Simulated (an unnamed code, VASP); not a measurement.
GaSb in VASP and in the unnamed code

```
Ga Sb
1.0
     0.00000    3.21195    3.05900
     3.21195    0.00000    3.05900
     3.21195    3.21195    0.00000
Ga Sb
1 1
Direct
  0.00000 0.00000 0.00000
  0.75000 0.75000 0.75000
```

Change from the starting cell: strain +0.050 along x and y, +0.000 along z, atoms carried along.

Alike in both runs: task single point; functional PBE; k mesh 14 × 14 × 14; occupations gaussian, width 0.15 eV; no spin polarisation.

```csv
,VASP,unnamed code
version,VASP 6.6.1,unnamed code
potentials or method,"VASP PAW PBE potentials, release 64 (Ga_d, Sb)","scalar-relativistic, plane waves, PAW"
plane-wave cutoff (eV),520,420
valence electrons in the cell,18,28
```

The unnamed code gave:

```
gap on the k mesh at the Fermi level (eV)                     : 0.16
least direct gap on the mesh (eV)                             : 0.24
pressure (GPa)                                                : -2.0
traceless stress, the component that is largest in VASP (GPa) : 1.20
```

Q: Which values does VASP return?

A: gap on the k mesh at the Fermi level (eV): 0.16; least direct gap on the mesh (eV): 0.24; pressure (GPa): -2.0; traceless stress, the component that is largest in VASP (GPa): 1.19.

The functional is the same, so the differences come from potentials, cutoffs and numerics. VASP's potentials hold 18 valence electrons a cell and the unnamed code's 28, so a difference there can come from the potentials and not from the codes.

Neither program's run includes spin-orbit coupling.

Cost of the runs:

- unnamed code: 6.8 s of wall time on 1 thread of an AMD EPYC 9R45 (Zen 5), started by `dft run input.yaml --threads 1 --pin off --max-ram 2560MiB --backend cpu --events-out ev --progress --plain --runs-dir out`.

Each run was timed once on a shared host, so it is rough. A time includes anything else that the run computed. The unnamed code was a development build. These times show the scale of the cost.
